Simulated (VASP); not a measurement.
# K3TbTe2: single point with PBE

Crystal: K3TbTe2.

```xyz
6
Lattice="6.5142 0.0000 0.0000 -3.2571 5.6414 0.0000 0.0000 0.0000 5.1348" Properties=species:S:1:pos:R:3 pbc="T T T"
K     3.2571    0.0000    2.5674
K     1.6285    2.8207    2.5674
K    -1.6285    2.8207    2.5674
Tb    0.0000    0.0000    0.0000
Te    0.0000    3.7610    0.0000
Te    3.2571    1.8805    0.0000
```

The cell was generated, and may not be a known phase.

| Item | Value |
| --- | --- |
| Program | VASP 6.6.1 |
| Task | single point |
| Functional | PBE |
| Potentials or basis | VASP PAW PBE potentials, release 64 (K_sv, Tb_3, Te), 4f in core |
| Cutoff | 500 eV |
| k mesh | 3 × 3 × 4 |
| Occupations | gaussian, width 0.1 eV |
| Spin | no spin polarisation |
| Dipole correction | no |
| Further INCAR settings | ALGO = Normal; EDIFF = 1e-06; NBANDS = 33 |

```yaml
Pressure: 5.6 GPa
Band_gap_on_the_k_mesh: zero (bands 24 and 25 overlap by 0.03 eV)
```

Stress tensor (GPa, compression positive):
```
3.87 0.00 0.00
0.00 3.87 0.00
0.00 0.00 9.17
```

Levels at points of the mesh, in eV from the Fermi level:
| k point | band 20 | band 21 | band 22 | band 23 | band 24 | band 25 | band 26 | band 27 | band 28 | band 29 |
| --- | --- | --- | --- | --- | --- | --- | --- | --- | --- | --- |
| (0.00, 0.00, 0.00) | -2.91 | -2.31 | -2.07 | -1.82 | -1.82 | 0.35 | 0.35 | 0.45 | 1.61 | 1.82 |
| (0.00, 0.00, 0.50) | -3.50 | -2.15 | -2.15 | -1.85 | -0.13 | -0.03 | 0.21 | 0.21 | 1.42 | 2.00 |

It took 2 min on 1 thread of AMD EPYC 7571 (shared host), peak memory 0.27 GiB.

Caveat: the k points lie up to 0.37 Å⁻¹ apart; spin-orbit coupling is left out, which moves the levels of the heavy elements; the 4f electrons are frozen in the core, so they carry no moment and show no levels. Spin polarisation is off, so any magnetic state and its effect on volume and gap are missing.
